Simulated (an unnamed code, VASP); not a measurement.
Ba2SeO: VASP beside the unnamed code

POSCAR

```
Ba2SeO
1.0
    2.1137116901      1.2203520133      7.0315245491
   -2.1137116901      1.2203520133      7.0315245491
    0.0000000000     -2.4407040266      7.0315245491
O Se Ba
1 1 2
Direct
    1.0000000000      0.0000000000      0.0000000000
    0.5000000000      0.5000000000      0.5000000000
    0.2637296068      0.2637296068      0.2637296068
    0.7362703932      0.7362703932      0.7362703932
```

INCAR.step1

```
  PREC = Accurate
  ENCUT = 520
  ISMEAR = 0
  SIGMA = 0.01
  LREAL = False
  LASPH = True
  NELM = 100
  NBANDS = 24
  GGA = PE
  ALGO = Normal
  EDIFF = 1E-4
  LWAVE = True
  LCHARG = False
```

Contents of INCAR.step2:

```
  PREC = Accurate
  ENCUT = 520
  EDIFF = 1E-7
  ISMEAR = 0
  SIGMA = 0.01
  LREAL = False
  LASPH = True
  NELM = 100
  ALGO = Normal
  ISIF = 2
  LWAVE = False
  LCHARG = True
  METAGGA = R2SCAN
  LMIXTAU = True
  LELF = True
  LVHAR = True
  NBANDS = 24
  ISTART = 1
```

Contents of KPOINTS:

```
regular mesh
0
Gamma
  6 6 6
```

Input for the unnamed code:

```yaml
crystal:
  lattice:
    - [2.1137116901, 1.2203520133, 7.0315245491]
    - [-2.1137116901, 1.2203520133, 7.0315245491]
    - [0.0, -2.4407040266, 7.0315245491]
  atoms:
    - { symbol: O, position: [1.0, 0.0, 0.0] }
    - { symbol: Se, position: [0.5, 0.5, 0.5] }
    - { symbol: Ba, position: [0.2637296068, 0.2637296068, 0.2637296068] }
    - { symbol: Ba, position: [0.7362703932, 0.7362703932, 0.7362703932] }
kpoints:
  mp_grid: { grid: [6, 6, 6] }
hamiltonian:
  xc: r2scan
scf:
  occupations: { method: fixed }
  n_extra_bands: 5
output:
  forces: true
  stress: true
  eigenvalues: true
```

Alike in both runs: task single point; functional r2SCAN; k mesh 6 × 6 × 6; no spin polarisation.

```csv
,VASP,unnamed code
version,VASP 6.6.1,unnamed code
potentials or method,"VASP PAW PBE potentials, release 64 (O, Se, Ba_sv)","plane waves, PAW"
plane-wave cutoff (eV),520,500
occupations,"gaussian, width 0.01 eV",fixed
valence electrons in the cell,32,42
```

The unnamed code gave:

- gap on the k mesh at the Fermi level (eV): 2.06
- pressure (GPa): 1.7
- traceless stress, the component that is largest in VASP (GPa): 0.05
- rms of the force components (eV/Å): 0.033

Q: Which values does VASP return?

A: gap on the k mesh at the Fermi level (eV): 1.96; pressure (GPa): 2.7; traceless stress, the component that is largest in VASP (GPa): 0.06; rms of the force components (eV/Å): 0.019.

VASP's potentials were made for PBE, not for r2SCAN. Atom by atom the forces differ by 0.014 eV/Å (rms over components). VASP's potentials hold 32 valence electrons a cell and the unnamed code's 42, so a difference there can come from the potentials and not from the codes.

Spin-orbit coupling is off throughout.

Cost of the runs:

|  | VASP | unnamed code |
| --- | --- | --- |
| wall time | not given | 9.2 s |
| run on | 1 core | 2 threads |
| processor | Intel Xeon Platinum 8259CL (Skylake/Cascade Lake) | Arm Neoverse V1 |
| launch command | `mpirun -np 1 vasp_std > vasp.out` | `dft run input.yaml --threads 2 --pin off --max-ram 2764MiB --backend cpu --events-out ev --progress --plain --runs-dir out` |

Each run was timed once on a host shared with other jobs, which can slow it. A run may also have computed things that aren't shown. The unnamed code was a development build.
